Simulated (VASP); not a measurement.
# ZrTeSe in VASP: settings compared

The runs below take ZrTeSe through relaxation of cell and atoms, with PBE, PBEsol.

Program: VASP 6.6.1. These are calculated values, not measurements. Logs are shortened: lines on timing, memory, paths and dates and some standing lists are left out, and cuts for length are marked.

## (1) The cell of the first run

The cell holds a slab with vacuum, 3 atoms: a = 4.483 Å, b = 4.483 Å, c = 18.000 Å, α = 90.00°, β = 90.00°, γ = 120.00°.

## (2) Relaxation of cell and atoms, PBE

INCAR reads:

```
ALGO = Normal
DIPOL = 0.5 0.5 0.500
EDIFF = 1E-7
EDIFFG = -0.005
ENCUT = 500
GGA = PE
GGA_COMPAT = F
IBRION = 2
IDIPOL = 3
ISIF = 3
ISMEAR = -1
LASPH = T
LATTICE_CONSTRAINTS = .TRUE. .TRUE. .FALSE.
LCHARG = F
LDIPOL = T
LREAL = F
LWAVE = F
NELM = 120
NELMDL = -8
NELMIN = 4
NSW = 80
PREC = Accurate
SIGMA = 0.02
```

KPOINTS reads:

```
k-points
0
Gamma
  6 6 1
```

POSCAR reads:

```
ZrTeSe
1.0
    4.4829137300      0.0000000000      0.0000000000
   -2.2414568650      3.8823171732      0.0000000000
    0.0000000000      0.0000000000     18.0000000000
Zr Se Te
1 1 1
Direct
    0.0000000000      0.0000000000      0.5000000000
    0.3333333333      0.6666666667      0.6011987959
    0.6666666667      0.3333333333      0.3988012041
```

Potentials or basis: VASP PAW PBE potentials, release 64 (Zr_sv, Se, Te).

Run with:

```console
$ cat potpaw_PBE.64/Zr_sv/POTCAR potpaw_PBE.64/Se/POTCAR potpaw_PBE.64/Te/POTCAR > POTCAR
$ mpirun -np 1 vasp_std > vasp.out
```

OUTCAR:

```text
EDIFF = 1E-7
   EDIFFG = -0.005
   ENCUT = 500
   GGA = PE
   IBRION = 2
   ISIF = 3
   ISMEAR = -1
   LASPH = T
   LREAL = F
   NELM = 120
   NELMDL = -8
   NELMIN = 4
   NSW = 80
   PREC = Accurate

 ion  position               nearest neighbor table
   1  0.000  0.000  0.500-   2 3.16   3 3.16   3 3.16   2 3.16   3 3.16   2 3.16
   2  0.333  0.667  0.601-   1 3.16   1 3.16   1 3.16
   3  0.667  0.333  0.399-   1 3.16   1 3.16   1 3.16

  LATTYP: Found a hexagonal cell.
 ALAT       =     4.4829137300
 C/A-ratio  =     4.0152456826

  Lattice vectors:

 A1 = (   4.4829137300,   0.0000000000,   0.0000000000)
 A2 = (  -2.2414568650,   3.8823171732,   0.0000000000)
 A3 = (   0.0000000000,   0.0000000000,  18.0000000000)

Analysis of symmetry for initial positions (statically):
=====================================================================
 Subroutine PRICEL returns:
 Original cell was already a primitive cell.

 Routine SETGRP: Setting up the symmetry group for a
 hexagonal supercell.

 Subroutine GETGRP returns: Found  6 space group operations
 (whereof  6 operations were pure point group operations)
 out of a pool of 24 trial point group operations.

The static configuration has the point symmetry C_3v.

Analysis of symmetry for dynamics (positions and initial velocities):
=====================================================================
 Subroutine PRICEL returns:
 Original cell was already a primitive cell.

 Routine SETGRP: Setting up the symmetry group for a
 hexagonal supercell.

 Subroutine GETGRP returns: Found  6 space group operations
 (whereof  6 operations were pure point group operations)
 out of a pool of 24 trial point group operations.

The dynamic configuration has the point symmetry C_3v.

 Subroutine INISYM returns: Found  6 space group operations
 (whereof  6 operations are pure point group operations),
 and found     1 'primitive' translations

----------------------------------------------------------------------------------------

                                     Primitive cell

  volume of cell :     313.2737

  direct lattice vectors                    reciprocal lattice vectors
     4.482913730  0.000000000  0.000000000     0.223069205  0.128789065  0.000000000
[... 115 lines left out ...]
  ext. energy  EPLUGINS =         0.00000000
  ---------------------------------------------------
  free energy    TOTEN  =       -16.56139715 eV

  energy without entropy =      -16.56139695  energy(sigma->0) =      -16.56139705

------------------------ aborting loop because EDIFF is reached ----------------------------------------

  FORCE on cell =-STRESS in cart. coord.  units (eV):
  Direction    XX          YY          ZZ          XY          YZ          ZX
  --------------------------------------------------------------------------------------
  -------------------------------------------------------------------------------------
  Total       -8.9777296     -8.9777296     -7.1555428      0.0000000      0.0000000      0.0000000
  in kB      -45.9148537    -45.9148537    -36.5956332      0.0000000      0.0000000      0.0000000
  external PRESSURE =     -42.8084469 kB  Pullay stress =       0.0000000 kB
[... 18 lines left out ...]
  FREE ENERGIE OF THE ION-ELECTRON SYSTEM (eV)
  ---------------------------------------------------
  free  energy   TOTEN  =       -16.5613971498 eV

  energy  without entropy=      -16.5613969530  energy(sigma->0) =      -16.56139705

 dipolmoment           0.000000      0.000000     -0.006477 electrons x Angstroem

--------------------------------------- Ionic step        2  -------------------------------------------

 number of electron      23.9999999 magnetization

------------------------ aborting loop because EDIFF is reached ----------------------------------------
[... 63 lines left out ...]
  FREE ENERGIE OF THE ION-ELECTRON SYSTEM (eV)
  ---------------------------------------------------
  free  energy   TOTEN  =       -18.3967361624 eV

  energy  without entropy=      -18.3946034840  energy(sigma->0) =      -18.39566982

 vacuum level on the upper side and lower side of the slab       (xc-potential included)        -0.055        -0.134

[... ionic steps 4 to 9 ...]

--------------------------------------- Ionic step       10  -------------------------------------------

 number of electron      23.9999999 magnetization

------------------------ aborting loop because EDIFF is reached ----------------------------------------
[... 69 lines left out ...]
--------------------------------------- Ionic step       12  -------------------------------------------

 number of electron      23.9999999 magnetization

 dipolmoment           0.000000      0.000000      0.004472 electrons x Angstroem

 Free energy of the ion-electron system (eV)
  ---------------------------------------------------
  ext. energy  EPLUGINS =         0.00000000
  ---------------------------------------------------
  free energy    TOTEN  =       -18.51213081 eV

  energy without entropy =      -18.50995832  energy(sigma->0) =      -18.51104456

 E-fermi :  -1.0652     XC(G=0):  -3.9926

 val. band max:       -1.0788926824   @ k =   0.5000  -0.0000   0.0000
 cond. band min:      -0.9241247720   @ k =   0.3333  -0.0000   0.0000
 fundamental gap:      0.1547679103
 Fermi energy:        -1.0651859388

 k-point     1 :       0.0000    0.0000    0.0000
  band No.  band energies     occupation
      1     -50.8621      2.00000
      2     -28.8798      2.00000
      3     -28.8245      2.00000
      4     -28.8245      2.00000
      5     -14.2452      2.00000
      6     -12.3087      2.00000
[... 112 lines left out ...]
      5     -13.6383      2.00000
      6     -11.3042      2.00000
[... 8 lines left out ...]
     15       0.7365      0.00000
     16       2.3123      0.00000

------------------------ aborting loop because EDIFF is reached ----------------------------------------

 vacuum level on the upper side and lower side of the slab       (xc-potential included)         0.023        -0.038

  FORCE on cell =-STRESS in cart. coord.  units (eV):
  Direction    XX          YY          ZZ          XY          YZ          ZX
  --------------------------------------------------------------------------------------
  -------------------------------------------------------------------------------------
  Total       -0.0084980     -0.0084980     -0.0175758     -0.0000000     -0.0000000      0.0000000
  in kB       -0.0583129     -0.0583129     -0.1206038     -0.0000000     -0.0000000      0.0000000
  external PRESSURE =      -0.0790765 kB  Pullay stress =       0.0000000 kB
[... 18 lines left out ...]
  FREE ENERGIE OF THE ION-ELECTRON SYSTEM (eV)
  ---------------------------------------------------
  free  energy   TOTEN  =       -18.5121308074 eV

  energy  without entropy=      -18.5099583166  energy(sigma->0) =      -18.51104456

 reached required accuracy - stopping structural energy minimisation

 vacuum level on the upper side and lower side of the slab         3.843         3.781
```

OSZICAR:

```text
N       E                     dE             d eps       ncg     rms          rms(c)
DAV:   1     0.200096108787E+03    0.20010E+03   -0.90583E+03   256   0.106E+03
DAV:   2     0.129234625386E+01   -0.19880E+03   -0.19625E+03   320   0.244E+02
DAV:   3    -0.184319720465E+02   -0.19724E+02   -0.19701E+02   392   0.793E+01
[... 158 lines left out ...]
DAV:   3    -0.185121300206E+02    0.11563E-05   -0.67784E-06   344   0.166E-02    0.292E-03
DAV:   4    -0.185121302125E+02   -0.19186E-06   -0.83851E-07   344   0.578E-03    0.259E-03
DAV:   5    -0.185121303750E+02   -0.16256E-06   -0.63640E-08   160   0.172E-03    0.191E-03
DAV:   6    -0.185121307488E+02   -0.37378E-06   -0.17528E-07   248   0.222E-03    0.478E-04
DAV:   7    -0.185121308074E+02   -0.58648E-07   -0.25241E-08   176   0.121E-03
  12 F= -.18512131E+02 E0= -.18511045E+02  d E =-.587789E-04
```

Run time: 6.4 min. Hardware: 1 thread of Intel Xeon 6975P-C (Granite Rapids), shared host; peak memory 0.5 GiB.

Results:

| Property | Result |
| --- | --- |
| Free energy | -18.5121 eV |
| Relaxed cell | a = 3.870 Å, b = 3.870 Å, c = 18.000 Å, α = 90.00°, β = 90.00°, γ = 120.00° |
| Space group after relaxing (to 0.1 Å) | P3m1 (No. 156) |
| Energy gained by relaxing | 650.2 meV/atom |
| Ionic steps | 12 |
| Band gap on the k mesh | zero (bands 12 and 13 overlap by 0.24 eV) |

Forces in eV/Å, atoms in the order of the input:
```
Zr   0.000  0.000 -0.001
Se   0.000  0.000 -0.001
Te   0.000  0.000  0.002
```

The path:
```tsv
step	energy change (eV)	largest force (eV/Å)	pressure (GPa)	volume (Å³)
1	0.0000	2.4640	-4.28	313.27
2	-1.8353	1.6740	0.22	229.35
3	-1.8353	1.6732	0.20	229.49
4	-1.9432	0.0436	0.32	228.24
5	-1.9432	0.0302	0.32	228.23
6	-1.9479	0.1682	-0.24	233.22
7	-1.9486	0.1269	-0.09	231.88
8	-1.9496	0.0843	-0.07	232.32
9	-1.9507	0.0331	-0.01	233.23
10	-1.9507	0.0377	0.00	233.34
11	-1.9507	0.0104	-0.01	233.53
12	-1.9507	0.0022	-0.01	233.49
```

Final structure:
```
Zr Se Te
1.0
     3.87017    0.00000    0.00000
    -1.93509    3.35167    0.00000
     0.00000    0.00000   18.00000
Zr Se Te
1 1 1
Cartesian
  0.0000 0.0000 9.1365
  0.0000 2.2344 10.6320
  1.9351 1.1172 7.2315
```

Levels at points of the mesh, in eV from the Fermi level:
| k point | band 9 | band 10 | band 11 | band 12 | band 13 | band 14 | band 15 | band 16 |
| --- | --- | --- | --- | --- | --- | --- | --- | --- |
| (0.00, 0.00, 0.00) | -2.76 | -1.68 | 0.22 | 0.22 | 0.65 | 0.65 | 1.10 | 3.87 |
| (0.50, 0.00, 0.00) | -2.90 | -2.78 | -1.89 | -1.03 | -0.01 | 2.06 | 2.38 | 3.96 |

Caveat: the volume moved by over 15 % at a fixed basis, so the end points are rough; the relaxation moved the vacuum too, so the length across it says nothing of the material; spin-orbit coupling is left out, which moves the levels of the heavy elements.

## (3) Relaxation of cell and atoms, PBEsol

This run uses another cell than the first one.

Changes to INCAR since step 2:

```diff
@@ -1,3 +1,3 @@
 ALGO = Normal
-DIPOL = 0.5 0.5 0.500
+DIPOL = 0.5 0.5 0.290
 EDIFF = 1E-7
@@ -5,3 +5,3 @@
 ENCUT = 500
-GGA = PE
+GGA = PS
 GGA_COMPAT = F
```

KPOINTS reads:

```
k-points
0
Gamma
  12 12 1
```

POSCAR reads:

```
ZrTeSe
1.0
    3.8696581839      0.0000000000      0.0000000000
   -1.9348290919      3.3512222912      0.0000000000
    0.0000000000      0.0000000000     31.0863133048
Zr Se Te
1 1 1
Direct
    0.0000000000      0.0000000000      0.2939052998
    0.3333333333      0.6666666667      0.3419576816
    0.6666666667      0.3333333333      0.2326864583
```

Potentials or basis: VASP PAW PBE potentials, release 64 (Zr_sv, Se, Te).

Run with:

```console
$ cat potpaw_PBE.64/Zr_sv/POTCAR potpaw_PBE.64/Se/POTCAR potpaw_PBE.64/Te/POTCAR > POTCAR
$ mpirun -np 1 vasp_std > vasp.out
```

It took 11 min on 1 thread of Intel Xeon 6975P-C (Granite Rapids), shared host; peak memory 0.59 GiB.

Results (log left out):

| Quantity | Value |
| --- | --- |
| Free energy | -19.7039 eV |
| Relaxed cell | a = 3.816 Å, b = 3.816 Å, c = 31.086 Å, α = 90.00°, β = 90.00°, γ = 120.00° |
| Space group after relaxing (to 0.1 Å) | P3m1 (No. 156) |
| Energy gained by relaxing | 7.2 meV/atom |
| Ionic steps | 8 |
| Largest force after relaxing | 0.005 eV/Å |
| Band gap on the k mesh | zero (bands 12 and 13 overlap by 0.41 eV) |

Forces in eV/Å, atoms in the order of the input:
```
Zr   0.000  0.000  0.001
Se   0.000  0.000  0.004
Te   0.000  0.000 -0.005
```

The path:
```
step  energy change (eV)  largest force (eV/Å)  pressure (GPa)  volume (Å³)
   1              0.0000                0.3527           -0.49       403.13
   2             -0.0166                0.2054            0.26       386.73
   3             -0.0217                0.0265            0.00       392.01
   4             -0.0217                0.0267           -0.01       392.23
   5             -0.0217                0.0041           -0.01       392.19
   6             -0.0217                0.0033           -0.01       392.19
   7             -0.0217                0.0073            0.00       391.85
   8             -0.0217                0.0047            0.00       391.94
```

Final structure:
```
Zr Se Te
1.0
     3.81556    0.00000    0.00000
    -1.90778    3.30437    0.00000
     0.00000    0.00000   31.08631
Zr Se Te
1 1 1
Direct
  0.00000 0.00000 0.29383
  0.33333 0.66667 0.34165
  0.66667 0.33333 0.23307
```

Levels at points of the mesh, in eV from the Fermi level:
```tsv
k point	band 8	band 9	band 10	band 11	band 12	band 13	band 14	band 15	band 16
(0.00, 0.00, 0.00)	-2.74	-2.74	-1.68	0.40	0.40	0.73	0.73	1.16	3.90
(0.50, 0.00, 0.00)	-3.70	-2.94	-2.76	-1.85	-0.92	-0.02	2.25	2.58	4.12
```

Caveat: the relaxation moved the vacuum too, so the length across it says nothing of the material; the PAW data sets were made with another functional, which shifts forces and pressure a little; spin-orbit coupling is left out, which moves the levels of the heavy elements.

The gap in the log of VASP goes by the Fermi energy; the results here count the filled bands.